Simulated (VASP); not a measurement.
# Si (Fd-3m) in VASP: a series of runs

Si is run at these levels: LDA; tasks: single point.

Program: VASP 6.6.1. These are calculated values, not measurements. Logs are shortened: lines on timing, memory, paths and dates and some standing lists are left out, and cuts for length are marked.

**1. The cell of the first run**

The structure is cubic, space group Fd-3m (No. 227). Conventional cell: a = 5.402 Å, b = 5.402 Å, c = 5.402 Å, α = 90.00°, β = 90.00°, γ = 90.00°. Within 3.1 Å of Si (site symmetry -43m) lie 4 Si at 2.34 Å.

**2. Single point, LDA**

Contents of INCAR:

```
SYSTEM = Si
ALGO = Normal ; EDIFF = 1E-6
ENCUT = 500 ; GGA_COMPAT = .FALSE.
ISIF = 2 ; ISMEAR = 0
LASPH = .TRUE. ; LCHARG = .TRUE.
LELF = .TRUE. ; LREAL = .FALSE.
LVHAR = .TRUE. ; LWAVE = .FALSE.
NBANDS = 11 ; NELM = 120
PREC = Accurate ; SIGMA = 0.02
```

Contents of KPOINTS:

```
k-points
0
G
  12 12 12
  0 0 0
```

Contents of POSCAR:

```
Si
1.0
    0.0000000000      2.7009735899      2.7009735899
    2.7009735899      0.0000000000      2.7009735899
    2.7009735899      2.7009735899      0.0000000000
Si
2
Direct
    0.5000000000      0.5000000000      0.5000000000
    0.7500000000      0.7500000000      0.7500000000
```

Potentials or basis: VASP PAW LDA potentials, release 64 (Si).

Started as:

```
$ cat potpaw_LDA.64/Si/POTCAR > POTCAR
$ mpirun -np 1 vasp_std > vasp.out
```

OUTCAR:

```text
SYSTEM = Si
   EDIFF = 1E-6
   ENCUT = 500
   ISIF = 2
   ISMEAR = 0
   LASPH = .TRUE.
   LREAL = .FALSE.
   NELM = 120
   PREC = Accurate

 ion  position               nearest neighbor table
   1  0.500  0.500  0.500-   2 2.34   2 2.34   2 2.34   2 2.34
   2  0.750  0.750  0.750-   1 2.34   1 2.34   1 2.34   1 2.34

  LATTYP: Found a face centered cubic cell.
 ALAT       =     5.4019471798

  Lattice vectors:

 A1 = (   0.0000000000,   2.7009735899,   2.7009735899)
 A2 = (   2.7009735899,   0.0000000000,   2.7009735899)
 A3 = (   2.7009735899,   2.7009735899,   0.0000000000)

Analysis of symmetry for initial positions (statically):
=====================================================================
 Subroutine PRICEL returns:
 Original cell was already a primitive cell.

 Routine SETGRP: Setting up the symmetry group for a
 face centered cubic supercell.

 Subroutine GETGRP returns: Found 48 space group operations
 (whereof 24 operations were pure point group operations)
 out of a pool of 48 trial point group operations.

The static configuration has the point symmetry T_d .
 The point group associated with its full space group is O_h .

Analysis of symmetry for dynamics (positions and initial velocities):
=====================================================================
 Subroutine PRICEL returns:
 Original cell was already a primitive cell.

 Routine SETGRP: Setting up the symmetry group for a
 face centered cubic supercell.

 Subroutine GETGRP returns: Found 48 space group operations
 (whereof 24 operations were pure point group operations)
 out of a pool of 48 trial point group operations.

The dynamic configuration has the point symmetry T_d .
 The point group associated with its full space group is O_h .

 Subroutine INISYM returns: Found 48 space group operations
 (whereof 24 operations are pure point group operations),
 and found     1 'primitive' translations

----------------------------------------------------------------------------------------

                                     Primitive cell

  volume of cell :      39.4086

  direct lattice vectors                    reciprocal lattice vectors
     0.000000000  2.700973590  2.700973590    -0.185118434  0.185118434  0.185118434
     2.700973590  0.000000000  2.700973590     0.185118434 -0.185118434  0.185118434
     2.700973590  2.700973590  0.000000000     0.185118434  0.185118434 -0.185118434

  length of vectors
     3.819753482  3.819753482  3.819753482     0.320634532  0.320634532  0.320634532

  position of ions in fractional coordinates (direct lattice)
     0.500000000  0.500000000  0.500000000
     0.750000000  0.750000000  0.750000000

  ion indices of the primitive-cell ions
   primitive index   ion index
                 1           1
                 2           2

----------------------------------------------------------------------------------------

 KPOINTS: k-points

Automatic generation of k-mesh.
 Grid dimensions read from file:
 generate k-points for:   12   12   12

 Generating k-lattice:

  Cartesian coordinates                     Fractional coordinates (reciprocal lattice)
    -0.015426536  0.015426536  0.015426536     0.083333333  0.000000000  0.000000000
     0.015426536 -0.015426536  0.015426536     0.000000000  0.083333333  0.000000000
     0.015426536  0.015426536 -0.015426536     0.000000000  0.000000000  0.083333333

  Length of vectors
     0.026719544  0.026719544  0.026719544

  Shift w.r.t. Gamma in fractional coordinates (k-lattice)
     0.000000000  0.000000000  0.000000000

 Subroutine IBZKPT returns following result:
 ===========================================

 Found     72 irreducible k-points:

 Following reciprocal coordinates:
            Coordinates               Weight
  0.000000  0.000000  0.000000      1.000000
  0.083333  0.000000  0.000000      8.000000
  0.166667  0.000000  0.000000      8.000000
  0.250000  0.000000  0.000000      8.000000
  0.333333  0.000000  0.000000      8.000000
  0.416667  0.000000  0.000000      8.000000
[... 16 lines left out ...]
  0.500000  0.166667  0.000000     24.000000
 -0.416667  0.166667  0.000000     24.000000
 [... further k-points ...]
   k-points           NKPTS =     72   k-points in BZ     NKDIM =     72   number of bands    NBANDS=     11
   number of dos      NEDOS =    301   number of ions     NIONS =      2
   total plane-waves  NPLWV =  21952
   dimension x,y,z NGX =    28 NGY =   28 NGZ =   28
   dimension x,y,z NGXF=    56 NGYF=   56 NGZF=   56
   ions per type =               2
   NGX,Y,Z   is equivalent  to a cutoff of  12.19, 12.19, 12.19 a.u.
   NGXF,Y,Z  is equivalent  to a cutoff of  24.37, 24.37, 24.37 a.u.
 SYSTEM =  Si
   PREC   = accura    normal or accurate (medium, high low for compatibility)
   ISTART =      0    job   : 0-new  1-cont  2-samecut
   ICHARG =      2    charge: 1-file 2-atom 10-const
   ISPIN  =      1    spin polarized calculation?
   LNONCOLLINEAR =      F non collinear calculations
   LSORBIT =      F    spin-orbit coupling
   LASPH  =      T    aspherical Exc in radial PAW
   ENCUT  =  500.0 eV  36.75 Ry    6.06 a.u.   6.96  6.96  6.96*2*pi/ulx,y,z
   NELM   =    120;   NELMIN=  2; NELMDL= -5     # of ELM steps
   EDIFF  = 0.1E-05   stopping-criterion for ELM
   LREAL  =      F    real-space projection
   EDIFFG = 0.1E-04   stopping-criterion for IOM
   NSW    =      0    number of steps for IOM
   IBRION =     -1    ionic relax: 0-MD 1-quasi-New 2-CG
   NFREE  =      0    steps in history (QN), initial steepest desc. (CG)
   ISIF   =      2    stress and relaxation
   ISYM   =      2    0-nonsym 1-usesym 2-fastsym
   POTIM  = 0.5000    time-step for ionic-motion
   TEBEG  =    0.0;   TEEND  =   0.0 temperature during run
   PSTRESS=    0.0 pullay stress
   NELECT =       8.0000    total number of electrons
   NUPDOWN=      -1.0000    fix difference up-down
   EMIN   =  10.00;   EMAX   =-10.00  energy-range for DOS
   EFERMI =   0.00;   METHOD = LEGACY
   ISMEAR =     0;   SIGMA  =   0.02  broadening in eV -4-tet -1-fermi 0-gaus
   EFERMI_NEDOS =   21; number of points for ismear=-14 and -15
   IALGO  =     38    algorithm
   IMIX   =      4    mixing-type and parameters
     AMIX     =   0.40;   BMIX     =  1.00
     AMIX_MAG =   1.60;   BMIX_MAG =  1.00
  volume/ion in A,a.u.               =      19.70       132.97
  Fermi-wavevector in a.u.,A,eV,Ry     =   0.962146  1.818193 12.595263  0.925726
  Thomas-Fermi vector in A             =   2.091580
   LORBIT       =      0    0 simple, 1 ext, 2 COOP (PROOUT), +10 PAW based schemes
   GGA     = CA    functional components
   LHFCALC =     F    Hartree Fock is set to
   AEXX    =    0.0000 exact exchange contribution
   IVDW    =     0    specifies the selected vdW correction
   LEPSILON=     F    determine dielectric tensor
   LRPA    =     F    only Hartree local field effects (RPA)
 non-spin polarized calculation
 Gauss-broadening in eV      SIGMA  =   0.02
  energy-cutoff  :      500.00
  volume of cell :       39.41
 maximum number of plane-waves:      1018
   NGX = 13   NGY = 13   NGZ = 13

 number of electron       8.0000001 magnetization

 Free energy of the ion-electron system (eV)
  ---------------------------------------------------
  ext. energy  EPLUGINS =         0.00000000
  ---------------------------------------------------
  free energy    TOTEN  =       -11.91970223 eV

  energy without entropy =      -11.91970223  energy(sigma->0) =      -11.91970223

 E-fermi :   6.0934     XC(G=0):  -9.6657

 val. band max:        5.9331753282   @ k =   0.0000   0.0000   0.0000
 cond. band min:       6.3752069947   @ k =   0.4167   0.4167   0.0000
 fundamental gap:      0.4420316665
 Fermi energy:         6.0933881452

 k-point     1 :       0.0000    0.0000    0.0000
  band No.  band energies     occupation
      1      -6.1334      2.00000
      2       5.9332      2.00000
      3       5.9332      2.00000
      4       5.9332      2.00000
      5       8.4641      0.00000
      6       8.4641      0.00000
      7       8.4641      0.00000
      8       9.3255      0.00000
      9      13.6692      0.00000
     10      13.6692      0.00000
     11      13.6788      0.00000

 k-point     2 :       0.0833    0.0000    0.0000
  band No.  band energies     occupation
      1      -6.0411      2.00000
      2       5.0642      2.00000
      3       5.7866      2.00000
      4       5.7866      2.00000
      5       8.5101      0.00000
      6       8.6791      0.00000
      7       8.6791      0.00000
      8       9.9809      0.00000
      9      13.3829      0.00000
     10      13.3829      0.00000
     11      14.0779      0.00000

 k-point     3 :       0.1667    0.0000    0.0000
  band No.  band energies     occupation
      1      -5.7671      2.00000
      2       3.5253      2.00000
      3       5.4757      2.00000
      4       5.4757      2.00000
      5       8.2467      0.00000
      6       9.1191      0.00000
      7       9.1191      0.00000
      8      11.3901      0.00000
      9      12.9964      0.00000
     10      12.9964      0.00000
     11      14.8476      0.00000

 k-point     4 :       0.2500    0.0000    0.0000
  band No.  band energies     occupation
      1      -5.3218      2.00000
      2       1.9614      2.00000
      3       5.1640      2.00000
      4       5.1640      2.00000
      5       7.9172      0.00000
      6       9.4091      0.00000
      7       9.4091      0.00000
      8      12.8284      0.00000
      9      13.1029      0.00000
     10      13.1029      0.00000
     11      14.7634      0.00000
[... 239 lines left out ...]
 k-point    22 :       0.4167    0.1667    0.0000
  band No.  band energies     occupation
      1      -4.1959      2.00000
      2       0.2076      2.00000
      3       3.4574      2.00000
      4       4.0759      2.00000
      5       7.8565      0.00000
      6      10.1633      0.00000
      7      10.8006      0.00000
      8      10.9222      0.00000
      9      15.7175      0.00000
     10      16.1365      0.00000
     11      16.7640      0.00000

 k-point    23 :       0.5000    0.1667    0.0000
  band No.  band energies     occupation
      1      -3.5976      2.00000
      2      -0.7467      2.00000
      3       3.1069      2.00000
      4       4.1323      2.00000
      5       7.8888      0.00000
      6      10.0078      0.00000
      7      10.5201      0.00000
      8      12.3087      0.00000
      9      15.2527      0.00000
     10      16.4133      0.00000
     11      17.6659      0.00000

 k-point    24 :      -0.4167    0.1667    0.0000
  band No.  band energies     occupation
      1      -3.4789      2.00000
      2      -0.9115      2.00000
      3       2.8879      2.00000
      4       4.3205      2.00000
      5       8.0416      0.00000
      6       9.9521      0.00000
      7      10.2904      0.00000
      8      13.8668      0.00000
      9      14.4241      0.00000
     10      14.7072      0.00000
     11      17.0302      0.00000

 [... further k-points ...]
[... 5 lines left out ...]
  --------------------------------------------------------------------------------------
  -------------------------------------------------------------------------------------
  Total        0.0114851      0.0114851      0.0114851      0.0000000      0.0000000     -0.0000000
  in kB        0.4669337      0.4669337      0.4669337      0.0000000      0.0000000     -0.0000000
  external PRESSURE =       0.4669337 kB  Pullay stress =       0.0000000 kB

 VOLUME and BASIS-vectors are now :
 -----------------------------------------------------------------------------
  energy-cutoff  :      500.00
  volume of cell :       39.41
      direct lattice vectors                 reciprocal lattice vectors
     0.000000000  2.700973590  2.700973590    -0.185118434  0.185118434  0.185118434
     2.700973590  0.000000000  2.700973590     0.185118434 -0.185118434  0.185118434
     2.700973590  2.700973590  0.000000000     0.185118434  0.185118434 -0.185118434

 POSITION                                       TOTAL-FORCE (eV/Angst)
 -----------------------------------------------------------------------------------
      2.70097      2.70097      2.70097         0.000000      0.000000      0.000000
      4.05146      4.05146      4.05146        -0.000000     -0.000000     -0.000000
 -----------------------------------------------------------------------------------
    total drift:                                0.000000      0.000000     -0.000000

  FREE ENERGIE OF THE ION-ELECTRON SYSTEM (eV)
  ---------------------------------------------------
  free  energy   TOTEN  =       -11.9197022265 eV

  energy  without entropy=      -11.9197022265  energy(sigma->0) =      -11.91970223
```

It took 16 s on 1 thread of Intel Xeon 8481C, shared host; peak memory 0.14 GiB.

Results:

* Free energy: -11.9197 eV
* Pressure: 0.0 GPa
* Band gap on the k mesh: 0.44 eV (least direct gap 2.53 eV)

A k mesh can miss the band edges. A hybrid or GW would open this gap; LDA tends to underestimate it.

**3. Single point, LDA**

This run uses another cell than the first one, of 17.46 Å³/atom.

Contents of INCAR:

```
SYSTEM = Si
ALGO     = Normal         ! electronic algorithm
EDIFF    = 1E-6           ! SCF threshold, eV
ENCUT    = 500            ! plane-wave cutoff, eV
GGA      = CA             ! functional
GGA_COMPAT= .False.      
ISIF     = 2              ! what is computed and relaxed
ISMEAR   = 0              ! smearing method
LASPH    = .True.         ! aspherical terms in the spheres
LCHARG   = .True.         ! write CHGCAR
LELF     = .True.         ! ELF
LREAL    = .False.        ! projectors in reciprocal space
LVHAR    = .True.       
LWAVE    = .False.        ! write WAVECAR
NBANDS   = 11             ! bands
NELM     = 120            ! most SCF steps
PREC     = Accurate       ! precision mode
SIGMA    = 0.01           ! smearing width, eV
```

Contents of KPOINTS:

```
k-points
0
Gamma
  12 12 12
  0 0 0
```

Contents of POSCAR:

```
Si
1.0
    0.0000000000      2.5943464380      2.5943464380
    2.5943464380      0.0000000000      2.5943464380
    2.5943464380      2.5943464380      0.0000000000
Si
2
Direct
    0.5000000000      0.5000000000      0.5000000000
    0.7500000000      0.7500000000      0.7500000000
```

Potentials or basis: VASP PAW LDA potentials, release 64 (Si).

Started as:

```
$ cat potpaw_LDA.64/Si/POTCAR > POTCAR
$ mpirun -np 1 vasp_std > vasp.out
```

OUTCAR:

```text
SYSTEM = Si
   EDIFF = 1E-6
   ENCUT = 500
   GGA = CA
   ISIF = 2
   ISMEAR = 0
   LASPH = .True.
   LREAL = .False.
   NELM = 120
   PREC = Accurate

 ion  position               nearest neighbor table
   1  0.500  0.500  0.500-   2 2.25   2 2.25   2 2.25   2 2.25
   2  0.750  0.750  0.750-   1 2.25   1 2.25   1 2.25   1 2.25

  LATTYP: Found a face centered cubic cell.
 ALAT       =     5.1886928760

  Lattice vectors:

 A1 = (   0.0000000000,   2.5943464380,   2.5943464380)
 A2 = (   2.5943464380,   0.0000000000,   2.5943464380)
 A3 = (   2.5943464380,   2.5943464380,   0.0000000000)

Analysis of symmetry for initial positions (statically):
=====================================================================
 Subroutine PRICEL returns:
 Original cell was already a primitive cell.

 Routine SETGRP: Setting up the symmetry group for a
 face centered cubic supercell.

 Subroutine GETGRP returns: Found 48 space group operations
 (whereof 24 operations were pure point group operations)
 out of a pool of 48 trial point group operations.

The static configuration has the point symmetry T_d .
 The point group associated with its full space group is O_h .

Analysis of symmetry for dynamics (positions and initial velocities):
[... 165 lines left out ...]
 Fermi energy:         7.3101174602

 k-point     1 :       0.0000    0.0000    0.0000
  band No.  band energies     occupation
      1      -5.6924      2.00000
      2       7.2545      2.00000
      3       7.2545      2.00000
      4       7.2545      2.00000
      5       9.8260      0.00000
      6       9.8260      0.00000
      7       9.8260      0.00000
      8      12.0995      0.00000
      9      15.0392      0.00000
     10      15.0392      0.00000
     11      15.5449      0.00000
[... 309 lines left out ...]
 k-point    24 :      -0.4167    0.1667    0.0000
  band No.  band energies     occupation
      1      -2.6886      2.00000
      2      -0.1306      2.00000
      3       3.9291      2.00000
      4       5.4697      2.00000
      5       9.3726      0.00000
      6      11.5868      0.00000
      7      11.6658      0.00000
      8      15.6786      0.00000
      9      16.2925      0.00000
     10      16.3254      0.00000
     11      19.0172      0.00000

 [... further k-points ...]
[... 5 lines left out ...]
  --------------------------------------------------------------------------------------
  -------------------------------------------------------------------------------------
  Total        3.2933658      3.2933658      3.2933658      0.0000000      0.0000000      0.0000000
  in kB      151.0903233    151.0903233    151.0903233      0.0000000      0.0000000      0.0000000
  external PRESSURE =     151.0903233 kB  Pullay stress =       0.0000000 kB

 VOLUME and BASIS-vectors are now :
 -----------------------------------------------------------------------------
  energy-cutoff  :      500.00
  volume of cell :       34.92
      direct lattice vectors                 reciprocal lattice vectors
     0.000000000  2.594346438  2.594346438    -0.192726766  0.192726766  0.192726766
     2.594346438  0.000000000  2.594346438     0.192726766 -0.192726766  0.192726766
     2.594346438  2.594346438  0.000000000     0.192726766  0.192726766 -0.192726766

 POSITION                                       TOTAL-FORCE (eV/Angst)
 -----------------------------------------------------------------------------------
      2.59435      2.59435      2.59435         0.000000      0.000000     -0.000000
      3.89152      3.89152      3.89152        -0.000000      0.000000      0.000000
 -----------------------------------------------------------------------------------
    total drift:                                0.000000      0.000000     -0.000000

  FREE ENERGIE OF THE ION-ELECTRON SYSTEM (eV)
  ---------------------------------------------------
  free  energy   TOTEN  =       -11.7278227796 eV

  energy  without entropy=      -11.7278227796  energy(sigma->0) =      -11.72782278
```

Run time: 24 s. Hardware: 1 thread of Intel Xeon 8481C, shared host; peak memory 0.14 GiB.

Results:

```yaml
Free_energy: -11.7278 eV
Pressure: 15.1 GPa
Band_gap_on_the_k_mesh: 0.21 eV (least direct gap 2.57 eV)
```

Levels at points of the mesh, in eV from the valence-band top:
```
           k point  band 1  band 2  band 3  band 4  band 5  band 6  band 7  band 8
(0.00, 0.00, 0.00)  -12.95    0.00    0.00    0.00    2.57    2.57    2.57    4.85
(0.50, 0.00, 0.00)  -10.24   -7.69   -1.31   -1.31    1.93    3.20    3.20    7.70
(0.50, 0.50, 0.00)   -8.29   -8.29   -3.22   -3.22    0.31    0.31   11.18   11.18
```

Caveat: the cell stands under pressure. A k mesh can miss the band edges.
